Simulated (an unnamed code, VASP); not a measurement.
# Two plane-wave programs on Zn3Se

```
CELL_PARAMETERS angstrom
7.04045 0.00000 0.00000
-3.52023 6.09721 0.00000
0.00000 0.00000 3.59695
ATOMIC_POSITIONS crystal
Zn 0.83725 0.67450 0.25000
Zn 0.16275 0.83725 0.75000
Zn 0.32550 0.16275 0.25000
Zn 0.16275 0.32550 0.75000
Zn 0.83725 0.16275 0.25000
Zn 0.67450 0.83725 0.75000
Se 0.33333 0.66667 0.25000
Se 0.66667 0.33333 0.75000
```

Change from the starting cell: species swapped into the Ti3Ga type (P6_3/mmc, No. 194).

Alike in both runs: functional PBE; k mesh 6 × 6 × 10; occupations gaussian, width 0.1 eV; no spin polarisation.

The unnamed code relaxed the structure, and its values are those at the end. VASP's run is a single point on that final structure, the one shown.

|  | VASP | unnamed code |
| --- | --- | --- |
| version | VASP 6.6.1 | unnamed code |
| potentials or method | VASP PAW PBE potentials, release 64 (Zn, Se) | scalar-relativistic, plane waves, PAW |
| plane-wave cutoff (eV) | 520 | 420 |
| valence electrons in the cell | 84 | 104 |

The unnamed code gave:

```
gap on the k mesh at the Fermi level (eV) : none
pressure (GPa)                            : 0.0
```

Problem. Estimate VASP's values.

Solution. gap on the k mesh at the Fermi level (eV): none; pressure (GPa): 0.2.

A gap of «none» marks a metal or a gap that the smearing closes. VASP's potentials hold 84 valence electrons a cell and the unnamed code's 104, so a difference there can come from the potentials and not from the codes.

Cost of the runs:

- unnamed code: 195 s of wall time on 1 thread of an Arm Neoverse V2, started by `dft run input.yaml --threads 1 --pin off --max-ram 2560MiB --backend cpu --events-out ev --progress --plain --runs-dir out`.

Each time is that of a single run on a host shared with other jobs, which can slow it. The unnamed code's time covers its whole relaxation, of 5 steps. The unnamed code was a development build.
